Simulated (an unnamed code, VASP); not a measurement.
# Two plane-wave programs on Sn4P

```
CELL_PARAMETERS angstrom
4.90460 0.00000 0.00000
0.00000 4.90460 0.00000
0.00000 0.00000 4.90460
ATOMIC_POSITIONS crystal
Sn 0.00000 0.50000 0.50000
Sn 0.50000 0.50000 0.00000
Sn 0.50000 0.00000 0.50000
Sn 0.00000 0.00000 0.00000
P 0.50000 0.50000 0.50000
```

Change from the starting cell: species swapped into the Fe4N type (Pm-3m, No. 221).

Alike in both runs: task relaxation of cell and atoms; functional PBE; k mesh 4 × 4 × 4; occupations gaussian, width 0.1 eV; no spin polarisation.

|  | VASP | unnamed code |
| --- | --- | --- |
| version | VASP 6.6.1 | unnamed code |
| potentials or method | VASP PAW PBE potentials, release 64 (Sn_d, P), cutoff 600 eV | scalar-relativistic, plane waves, PAW |
| valence electrons in the cell | 61 | 61 |

|  | VASP | unnamed code | unnamed code less VASP |
| --- | --- | --- | --- |
| gap on the k mesh at the Fermi level, each at its own relaxed structure (eV) | none | none | - |
| relaxed volume (Å³/atom) | 28.23 | 28.30 | +0.070 |
| relaxed cell length with the largest relative difference (Å) | 5.207 | 5.211 | +0.0043 |

A gap of «none» marks a metal or a gap that the smearing closes.

Noted on VASP's run: the volume moved by over 15 %.

Cost of the runs:

|  | VASP | unnamed code |
| --- | --- | --- |
| wall time | not given | 9.1 s |
| run on | 1 core | 1 thread |
| processor | AMD EPYC 9R45 (Zen 5) | Intel Xeon 6975P-C (Granite Rapids) |
| launch command | `mpirun -np 1 vasp_std > vasp.out` | `dft run input.yaml --threads 1 --pin off --max-ram 2560MiB --backend cpu --events-out ev --progress --plain --runs-dir out` |

Each run was timed once on a host shared with other jobs, which can slow it. The unnamed code's time covers its whole relaxation, of 5 steps. The unnamed code was a development build. These times show the scale of the cost.
